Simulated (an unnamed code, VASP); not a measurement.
**ZrB2 in VASP and in the unnamed code**

```
Zr B
1.0
     3.16411    0.00000    0.00000
    -1.58205    2.74020    0.00000
     0.00000    0.00000    3.54529
Zr B
1 2
Direct
  0.00000 0.00000 0.00000
  0.33333 0.66667 0.50000
  0.66667 0.33333 0.50000
```

Alike in both runs: functional r2SCAN; dispersion rVV10; k mesh 15 × 15 × 12; occupations gaussian, width 0.1 eV; no spin polarisation.

The unnamed code relaxed the structure, and its values are those at the end. VASP's run is a single point on that final structure, the one shown.

|  | VASP | unnamed code |
| --- | --- | --- |
| version | VASP 6.6.1 | unnamed code |
| potentials or method | VASP PAW PBE potentials, release 64 (Zr_sv, B) | scalar-relativistic, plane waves, PAW |
| plane-wave cutoff (eV) | 550 | 500 |
| valence electrons in the cell | 18 | 18 |

|  | VASP | unnamed code | unnamed code less VASP |
| --- | --- | --- | --- |
| gap on the k mesh at the Fermi level (eV) | none | none | - |
| pressure (GPa) | 0.2 | 0.0 | -0.20 |

VASP's potentials were made for PBE, not for r2SCAN. A gap of «none» marks a metal or a gap that the smearing closes.

Run times:

- unnamed code: 33 s of wall time on 4 threads of an Intel Xeon at 2.5 GHz (Skylake/Cascade Lake), started by `dft run input.yaml --threads 4 --pin off --max-ram 12288MiB --backend cpu --events-out ev --progress --plain --runs-dir out`.

Each run was timed once on a host shared with other jobs, which can slow it. The unnamed code's time covers its whole relaxation, of 5 steps. The unnamed code was a development build.
